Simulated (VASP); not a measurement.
# TiMoSe4 (P3m1) in VASP: relaxation of cell and atoms with PBE

Aim: the relaxation of cell and atoms of TiMoSe4 with PBE.

Everything below comes from runs of VASP 6.6.1. Logs are shortened: lines on timing, memory, paths and dates and some standing lists are left out, and cuts for length are marked.

## 1. The cell of the first run

The structure is trigonal, space group P3m1 (No. 156). The conventional cell has a = 3.406 Å, b = 3.406 Å, c = 14.000 Å, α = 90.00°, β = 90.00°, γ = 120.00°. Within 3.5 Å of Ti (site symmetry 3m) lie 6 Se at 2.54 Å and 6 Ti at 3.41 Å. Mo (site symmetry 3m) has 6 Se at 2.56 Å and 6 Mo at 3.41 Å within 3.5 Å. Se (site symmetry 3m) has 3 Ti at 2.54 Å and 6 Se at 3.41 Å within 3.5 Å. Within 3.5 Å of Se (site symmetry 3m) lie 3 Ti at 2.54 Å and 6 Se at 3.41 Å. Within 3.5 Å of Se (site symmetry 3m) lie 3 Mo at 2.56 Å and 7 Se at 3.27 to 3.41 Å. Within 3.5 Å of Se (site symmetry 3m) lie 3 Mo at 2.56 Å and 7 Se at 3.27 to 3.41 Å.

## 2. Relaxation of cell and atoms, PBE

Input file INCAR:

```
PREC = Accurate
ENCUT = 600
EDIFF = 1E-6
ISMEAR = 0
SIGMA = 0.1
LREAL = False
LASPH = True
NELM = 100
ALGO = Normal
ISIF = 3
LWAVE = False
LCHARG = False
GGA = PE
IBRION = 2
NSW = 100
EDIFFG = -0.01
```

Input file KPOINTS:

```
regular mesh
0
Gamma
  12 12 4
```

Input file POSCAR:

```
TiMoSe4
1.0
    3.4058406810      0.0000000000      0.0000000000
   -1.7029203405      2.9495445510      0.0000000000
    0.0000000000      0.0000000000     14.0000851383
Ti Mo Se
1 1 4
Direct
    0.0000000000      0.0000000000      0.0013433176
    0.3333333333      0.6666666667      0.4986770248
    0.3333333333      0.6666666667      0.1163653532
    0.6666666667      0.3333333333      0.8862701411
    0.0000000000      0.0000000000      0.3817126161
    0.0000000000      0.0000000000      0.6156315472
```

Potentials or basis: VASP PAW PBE potentials, release 64 (Ti_sv, Mo_sv, Se).

Command:

```
> cat potpaw_PBE.64/Ti_sv/POTCAR potpaw_PBE.64/Mo_sv/POTCAR potpaw_PBE.64/Se/POTCAR > POTCAR
> mpirun -np 1 vasp_std > vasp.out
```

OUTCAR:

```text
PREC = Accurate
   ENCUT = 600
   EDIFF = 1E-6
   ISMEAR = 0
   LREAL = False
   LASPH = True
   NELM = 100
   ISIF = 3
   GGA = PE
   IBRION = 2
   NSW = 100
   EDIFFG = -0.01

 ion  position               nearest neighbor table
   1  0.000  0.000  0.001-   3 2.54   3 2.54   3 2.54   4 2.54   4 2.54   4 2.54
   2  0.333  0.667  0.499-   6 2.56   6 2.56   6 2.56   5 2.56   5 2.56   5 2.56
   3  0.333  0.667  0.116-   1 2.54   1 2.54   1 2.54
   4  0.667  0.333  0.886-   1 2.54   1 2.54   1 2.54
   5  0.000  0.000  0.382-   2 2.56   2 2.56   2 2.56
   6  0.000  0.000  0.616-   2 2.56   2 2.56   2 2.56

  LATTYP: Found a hexagonal cell.
 ALAT       =     3.4058406810
 C/A-ratio  =     4.1106106978

  Lattice vectors:

 A1 = (   3.4058406810,   0.0000000000,   0.0000000000)
 A2 = (  -1.7029203405,   2.9495445510,   0.0000000000)
 A3 = (   0.0000000000,   0.0000000000,  14.0000851383)

Analysis of symmetry for initial positions (statically):
=====================================================================
 Subroutine PRICEL returns:
 Original cell was already a primitive cell.

 Routine SETGRP: Setting up the symmetry group for a
 hexagonal supercell.

 Subroutine GETGRP returns: Found  6 space group operations
 (whereof  6 operations were pure point group operations)
 out of a pool of 24 trial point group operations.

The static configuration has the point symmetry C_3v.

Analysis of symmetry for dynamics (positions and initial velocities):
=====================================================================
 Subroutine PRICEL returns:
 Original cell was already a primitive cell.

 Routine SETGRP: Setting up the symmetry group for a
 hexagonal supercell.

 Subroutine GETGRP returns: Found  6 space group operations
 (whereof  6 operations were pure point group operations)
 out of a pool of 24 trial point group operations.

The dynamic configuration has the point symmetry C_3v.

 Subroutine INISYM returns: Found  6 space group operations
 (whereof  6 operations are pure point group operations),
 and found     1 'primitive' translations

----------------------------------------------------------------------------------------

                                     Primitive cell

  volume of cell :     140.6404

  direct lattice vectors                    reciprocal lattice vectors
     3.405840681  0.000000000  0.000000000     0.293613264  0.169517697  0.000000000
    -1.702920340  2.949544551  0.000000000     0.000000000  0.339035394  0.000000000
     0.000000000  0.000000000 14.000085138     0.000000000  0.000000000  0.071428137

  length of vectors
     3.405840681  3.405840681 14.000085138     0.339035394  0.339035394  0.071428137

  position of ions in fractional coordinates (direct lattice)
     0.000000000  0.000000000  0.001343318
     0.333333333  0.666666667  0.498677025
     0.333333333  0.666666667  0.116365353
     0.666666667  0.333333333  0.886270141
     0.000000000  0.000000000  0.381712616
     0.000000000  0.000000000  0.615631547

  ion indices of the primitive-cell ions
   primitive index   ion index
                 1           1
                 2           2
                 3           3
                 4           4
                 5           5
                 6           6

----------------------------------------------------------------------------------------

 KPOINTS: regular mesh

Automatic generation of k-mesh.
 Grid dimensions read from file:
 generate k-points for:   12   12    4

 Generating k-lattice:

  Cartesian coordinates                     Fractional coordinates (reciprocal lattice)
     0.024467772  0.014126475  0.000000000     0.083333333  0.000000000  0.000000000
     0.000000000  0.028252950  0.000000000     0.000000000  0.083333333  0.000000000
     0.000000000  0.000000000  0.017857034     0.000000000  0.000000000  0.250000000

  Length of vectors
     0.028252950  0.028252950  0.017857034

  Shift w.r.t. Gamma in fractional coordinates (k-lattice)
     0.000000000  0.000000000  0.000000000

 Subroutine IBZKPT returns following result:
 ===========================================

 Found     69 irreducible k-points:

 Following reciprocal coordinates:
            Coordinates               Weight
  0.000000  0.000000  0.000000      1.000000
  0.083333  0.000000  0.000000      6.000000
  0.166667  0.000000  0.000000      6.000000
  0.250000  0.000000  0.000000      6.000000
  0.333333  0.000000  0.000000      6.000000
  0.416667  0.000000  0.000000      6.000000
[... 16 lines left out ...]
  0.166667  0.000000  0.250000      6.000000
  0.000000  0.166667  0.250000      6.000000
 [... further k-points ...]
   k-points           NKPTS =     69   k-points in BZ     NKDIM =     69   number of bands    NBANDS=     30
   number of dos      NEDOS =    301   number of ions     NIONS =      6
   total plane-waves  NPLWV =  87808
   dimension x,y,z NGX =    28 NGY =   28 NGZ =  112
   dimension x,y,z NGXF=    56 NGYF=   56 NGZF=  224
   ions per type =               1   1   4
   NGX,Y,Z   is equivalent  to a cutoff of  13.67, 13.67, 13.30 a.u.
   NGXF,Y,Z  is equivalent  to a cutoff of  27.33, 27.33, 26.60 a.u.
 SYSTEM =  unknown system
   PREC   = accura    normal or accurate (medium, high low for compatibility)
   ISTART =      0    job   : 0-new  1-cont  2-samecut
   ICHARG =      2    charge: 1-file 2-atom 10-const
   ISPIN  =      1    spin polarized calculation?
   LNONCOLLINEAR =      F non collinear calculations
   LSORBIT =      F    spin-orbit coupling
   LASPH  =      T    aspherical Exc in radial PAW
   ENCUT  =  600.0 eV  44.10 Ry    6.64 a.u.   6.80  6.80 27.96*2*pi/ulx,y,z
   NELM   =    100;   NELMIN=  2; NELMDL= -5     # of ELM steps
   EDIFF  = 0.1E-05   stopping-criterion for ELM
   LREAL  =      F    real-space projection
   EDIFFG = -.1E-01   stopping-criterion for IOM
   NSW    =    100    number of steps for IOM
   IBRION =      2    ionic relax: 0-MD 1-quasi-New 2-CG
   NFREE  =      1    steps in history (QN), initial steepest desc. (CG)
   ISIF   =      3    stress and relaxation
   ISYM   =      2    0-nonsym 1-usesym 2-fastsym
   POTIM  = 0.5000    time-step for ionic-motion
   TEBEG  =    0.0;   TEEND  =   0.0 temperature during run
   PSTRESS=    0.0 pullay stress
   NELECT =      50.0000    total number of electrons
   NUPDOWN=      -1.0000    fix difference up-down
   EMIN   =  10.00;   EMAX   =-10.00  energy-range for DOS
   EFERMI =   0.00;   METHOD = LEGACY
   ISMEAR =     0;   SIGMA  =   0.10  broadening in eV -4-tet -1-fermi 0-gaus
   EFERMI_NEDOS =   21; number of points for ismear=-14 and -15
   IALGO  =     38    algorithm
   IMIX   =      4    mixing-type and parameters
     AMIX     =   0.40;   BMIX     =  1.00
     AMIX_MAG =   1.60;   BMIX_MAG =  1.00
  volume/ion in A,a.u.               =      23.44       158.18
  Fermi-wavevector in a.u.,A,eV,Ry     =   1.159742  2.191595 18.299867  1.345002
  Thomas-Fermi vector in A             =   2.296332
   LORBIT       =      0    0 simple, 1 ext, 2 COOP (PROOUT), +10 PAW based schemes
   GGA     = PE    functional components
   LHFCALC =     F    Hartree Fock is set to
   AEXX    =    0.0000 exact exchange contribution
   IVDW    =     0    specifies the selected vdW correction
   LEPSILON=     F    determine dielectric tensor
   LRPA    =     F    only Hartree local field effects (RPA)
 conjugate gradient relaxation of ions
 non-spin polarized calculation
 Gauss-broadening in eV      SIGMA  =   0.10
  energy-cutoff  :      600.00
  volume of cell :      140.64
 maximum number of plane-waves:      4722
   NGX = 13   NGY = 13   NGZ = 55

--------------------------------------- Ionic step        1  -------------------------------------------

 number of electron      49.9999999 magnetization

 Free energy of the ion-electron system (eV)
  ---------------------------------------------------
  ext. energy  EPLUGINS =         0.00000000
  ---------------------------------------------------
  free energy    TOTEN  =       -38.07299196 eV

  energy without entropy =      -38.06911397  energy(sigma->0) =      -38.07105297

------------------------ aborting loop because EDIFF is reached ----------------------------------------

  FORCE on cell =-STRESS in cart. coord.  units (eV):
  Direction    XX          YY          ZZ          XY          YZ          ZX
  --------------------------------------------------------------------------------------
  -------------------------------------------------------------------------------------
  Total        0.1846146      0.1846146      0.2813714      0.0000000      0.0000000      0.0000000
  in kB        2.1031324      2.1031324      3.2053875      0.0000000      0.0000000      0.0000000
  external PRESSURE =       2.4705508 kB  Pullay stress =       0.0000000 kB
[... 101 lines left out ...]
  FREE ENERGIE OF THE ION-ELECTRON SYSTEM (eV)
  ---------------------------------------------------
  free  energy   TOTEN  =       -38.0733980126 eV

  energy  without entropy=      -38.0695441356  energy(sigma->0) =      -38.07147107

 E-fermi :   4.0108     XC(G=0):  -9.3810

 val. band max:        3.9536746863   @ k =   0.4167   0.0000   0.0000
 cond. band min:       4.0943806282   @ k =   0.0000   0.3333   0.2500
 fundamental gap:      0.1407059418
 Fermi energy:         4.0107692641

 k-point     1 :       0.0000    0.0000    0.0000
  band No.  band energies     occupation
      1     -57.1168      2.00000
      2     -53.3546      2.00000
      3     -31.2095      2.00000
      4     -31.1288      2.00000
      5     -31.1288      2.00000
      6     -29.5887      2.00000
[... 781 lines left out ...]
     29       5.9222      0.00000
     30       6.0130      0.00000

 [... further k-points ...]

[... ionic steps 4 to 25 ...]

--------------------------------------- Ionic step       26  -------------------------------------------

 number of electron      49.9999998 magnetization

------------------------ aborting loop because EDIFF is reached ----------------------------------------
[... 75 lines left out ...]
--------------------------------------- Ionic step       28  -------------------------------------------

 number of electron      49.9999998 magnetization

 Free energy of the ion-electron system (eV)
  ---------------------------------------------------
  ext. energy  EPLUGINS =         0.00000000
  ---------------------------------------------------
  free energy    TOTEN  =       -38.07574725 eV

  energy without entropy =      -38.07201762  energy(sigma->0) =      -38.07388244

 E-fermi :   4.0023     XC(G=0):  -9.3757

 val. band max:        3.9448890475   @ k =   0.4167   0.0000   0.0000
 cond. band min:       4.0857707155   @ k =   0.0000   0.3333   0.2500
 fundamental gap:      0.1408816680
 Fermi energy:         4.0023203545

 k-point     1 :       0.0000    0.0000    0.0000
  band No.  band energies     occupation
      1     -57.1243      2.00000
      2     -53.3636      2.00000
      3     -31.2171      2.00000
      4     -31.1363      2.00000
      5     -31.1363      2.00000
      6     -29.5974      2.00000
[... 781 lines left out ...]
     29       5.9130      0.00000
     30       6.0052      0.00000

 [... further k-points ...]

------------------------ aborting loop because EDIFF is reached ----------------------------------------

  FORCE on cell =-STRESS in cart. coord.  units (eV):
  Direction    XX          YY          ZZ          XY          YZ          ZX
  --------------------------------------------------------------------------------------
  -------------------------------------------------------------------------------------
  Total        0.0092148      0.0092148     -0.0075582     -0.0000000      0.0000000      0.0000000
  in kB        0.1015812      0.1015812     -0.0833189     -0.0000000      0.0000000      0.0000000
  external PRESSURE =       0.0399479 kB  Pullay stress =       0.0000000 kB
[... 21 lines left out ...]
  FREE ENERGIE OF THE ION-ELECTRON SYSTEM (eV)
  ---------------------------------------------------
  free  energy   TOTEN  =       -38.0757472535 eV

  energy  without entropy=      -38.0720176237  energy(sigma->0) =      -38.07388244

 reached required accuracy - stopping structural energy minimisation
```

It took 87 min on 1 thread of Intel Xeon Platinum 8488C (Sapphire Rapids), shared host; peak memory 0.57 GiB.

What came out:

```
Free energy                           : -38.0757 eV
Relaxed volume                        : 24.22 Å³/atom
Relaxed cell                          : a = 3.408 Å, b = 3.408 Å, c = 14.446 Å, α = 90.00°, β = 90.00°, γ = 120.00°
Space group after relaxing (to 0.1 Å) : P3m1 (No. 156)
Energy gained by relaxing             : 0.5 meV/atom
Ionic steps                           : 28
Pressure after relaxing               : 0.0 GPa
Largest force after relaxing          : 0.005 eV/Å
Band gap on the k mesh                : zero (bands 25 and 26 overlap by 0.81 eV)
```

Forces on the atoms (eV/Å):
```
Ti   0.000  0.000  0.000
Mo   0.000  0.000  0.000
Se   0.000  0.000  0.002
Se   0.000  0.000 -0.002
Se   0.000  0.000  0.005
Se   0.000  0.000 -0.004
```

Step by step:
```tsv
step	energy change (eV)	largest force (eV/Å)	pressure (GPa)	volume (Å³)
1	0.0000	0.0656	0.25	140.64
2	0.0000	0.0775	-0.29	141.38
3	-0.0004	0.0537	-0.03	141.00
4	-0.0006	0.0286	0.01	141.03
5	-0.0007	0.0246	0.04	141.06
6	-0.0008	0.0267	0.03	141.20
7	-0.0010	0.0438	-0.07	141.62
8	-0.0011	0.0777	-0.23	142.45
9	-0.0011	0.0771	-0.23	142.46
10	-0.0011	0.0754	-0.23	142.51
11	-0.0012	0.0723	-0.21	142.60
12	-0.0014	0.0658	-0.20	142.79
13	-0.0016	0.0529	-0.16	143.16
14	-0.0019	0.0339	-0.09	143.90
15	-0.0016	0.0801	0.08	145.38
16	-0.0019	0.0503	-0.03	144.39
17	-0.0022	0.0437	-0.02	144.54
18	-0.0026	0.0286	0.01	144.98
19	-0.0022	0.1094	0.08	145.85
20	-0.0027	0.0501	0.03	145.21
21	-0.0027	0.0145	0.00	145.34
22	-0.0027	0.0215	-0.02	145.40
23	-0.0027	0.0143	-0.01	145.37
24	-0.0027	0.0132	-0.01	145.36
25	-0.0027	0.0130	-0.02	145.35
26	-0.0027	0.0137	-0.02	145.35
27	-0.0027	0.0146	0.00	145.34
28	-0.0028	0.0047	0.00	145.34
```

Final structure:
```xyz
6
Lattice="3.4084 0.0000 0.0000 -1.7042 2.9517 0.0000 0.0000 0.0000 14.4464" Properties=species:S:1:pos:R:3 pbc="T T T"
Ti    0.0000    0.0000    0.0167
Mo    0.0000    1.9678    7.2067
Se    0.0000    1.9678    1.6239
Se    1.7042    0.9839   12.8554
Se    0.0000    0.0000    5.5650
Se    0.0000    0.0000    8.8482
```

Levels at points of the mesh, in eV from the Fermi level:
| k point | band 21 | band 22 | band 23 | band 24 | band 25 | band 26 | band 27 | band 28 | band 29 | band 30 |
| --- | --- | --- | --- | --- | --- | --- | --- | --- | --- | --- |
| (0.00, 0.00, 0.00) | -1.53 | -1.15 | -0.24 | 0.69 | 0.69 | 0.80 | 0.90 | 0.90 | 2.40 | 2.40 |
| (0.50, 0.00, 0.00) | -1.99 | -1.84 | -1.11 | -0.83 | -0.73 | -0.11 | 1.41 | 1.74 | 1.83 | 2.16 |
| (0.00, 0.00, 0.50) | -1.53 | -1.53 | -0.11 | 0.69 | 0.69 | 0.80 | 0.90 | 0.90 | 2.40 | 2.40 |
| (0.50, 0.00, 0.50) | -2.00 | -1.82 | -1.11 | -0.83 | -0.73 | -0.11 | 1.41 | 1.74 | 1.83 | 2.16 |

Caveat: this functional lacks dispersion, which binds layers or chains, so the pressure and a relaxed spacing across them are unreliable.

The gap in the log of VASP goes by the Fermi energy; the results here count the filled bands.